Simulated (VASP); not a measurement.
# Te2As: single point with PBE

Te2As:

```
Te As
1.0
     5.41371    0.00000    0.00000
    -2.70686    4.68841    0.00000
     0.00000    0.00000    3.08665
Te As
2 1
Direct
  0.33333 0.66667 0.50000
  0.66667 0.33333 0.50000
  0.00000 0.00000 0.00000
```

```json
{
  "Program": "VASP 6.6.1",
  "Task": "single point",
  "Functional": "PBE",
  "Potentials or basis": "VASP PAW PBE potentials, release 64 (Te, As)",
  "Cutoff": "500 eV",
  "k mesh": "12 × 12 × 14",
  "Occupations": "gaussian, width 0.1 eV",
  "Spin": "no spin polarisation",
  "Dipole correction": "no",
  "Further INCAR settings": "ALGO = Normal; EDIFF = 1e-06; NBANDS = 16"
}
```

```yaml
Pressure: 0.0 GPa
Band_gap_on_the_k_mesh: zero (an odd number of electrons rules out a gap without spin polarisation)
```

Levels at points of the mesh, in eV from the Fermi level:
| k point | band 5 | band 6 | band 7 | band 8 | band 9 | band 10 | band 11 | band 12 | band 13 | band 14 |
| --- | --- | --- | --- | --- | --- | --- | --- | --- | --- | --- |
| (0.00, 0.00, 0.00) | -5.02 | -3.93 | -3.93 | 1.25 | 3.07 | 3.07 | 4.16 | 4.24 | 5.93 | 9.47 |
| (0.50, 0.00, 0.00) | -2.91 | -1.95 | 0.01 | 0.04 | 0.61 | 2.40 | 2.72 | 3.79 | 5.60 | 7.42 |
| (0.00, 0.00, 0.50) | -3.80 | -3.15 | -3.15 | -2.99 | -0.69 | -0.69 | -0.15 | -0.15 | 3.12 | 3.12 |
| (0.50, 0.00, 0.50) | -4.74 | -4.47 | -3.78 | -1.11 | -0.14 | 0.91 | 0.95 | 1.98 | 5.21 | 5.54 |

It took 66 s on 1 thread of Intel Xeon 8481C, with other jobs on the host, peak memory 0.32 GiB.

Caveat: spin-orbit coupling is left out, which moves the levels of the heavy elements; an odd number of electrons without spin polarisation forces a metal; a magnetic or distorted state may lie lower.
